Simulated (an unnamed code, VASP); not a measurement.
# Two plane-wave programs on Be

```
Be
1.0
     2.25117    0.00000    0.00000
    -1.12559    1.94957    0.00000
     0.00000    0.00000    3.55856
Be
2
Direct
  0.33333 0.66667 0.25000
  0.66667 0.33333 0.75000
```

Change from the starting cell: mode 4 frozen in at +0.000 Å, equal normal strain along x, y and z +0.0167.

Alike in both runs: task single point; functional PBE; dispersion D3(BJ); k mesh 24 × 24 × 12; occupations gaussian, width 0.15 eV; no spin polarisation.

```csv
,VASP,unnamed code
version,VASP 6.6.1,unnamed code
potentials or method,"VASP PAW PBE potentials, release 64 (Be)","scalar-relativistic, plane waves, PAW"
plane-wave cutoff (eV),520,520
valence electrons in the cell,4,4
```

|  | VASP | unnamed code | unnamed code less VASP |
| --- | --- | --- | --- |
| gap on the k mesh at the Fermi level (eV) | none | none | - |
| pressure (GPa) | -5.9 | -6.1 | -0.16 |
| traceless stress, the component that is largest in VASP (GPa) | -1.06 | -1.08 | -0.023 |

A gap of «none» marks a metal or a gap that the smearing closes.

Time and hardware:

- unnamed code: 3.3 s of wall time on 1 thread of an Arm Neoverse V1, started by `dft run input.yaml --threads 1 --pin off --max-ram 2048MiB --backend cpu --events-out ev --progress --plain --runs-dir out`.

Each run was timed once on a shared host, so it is rough. A time includes anything else that the run computed. The unnamed code was a development build.
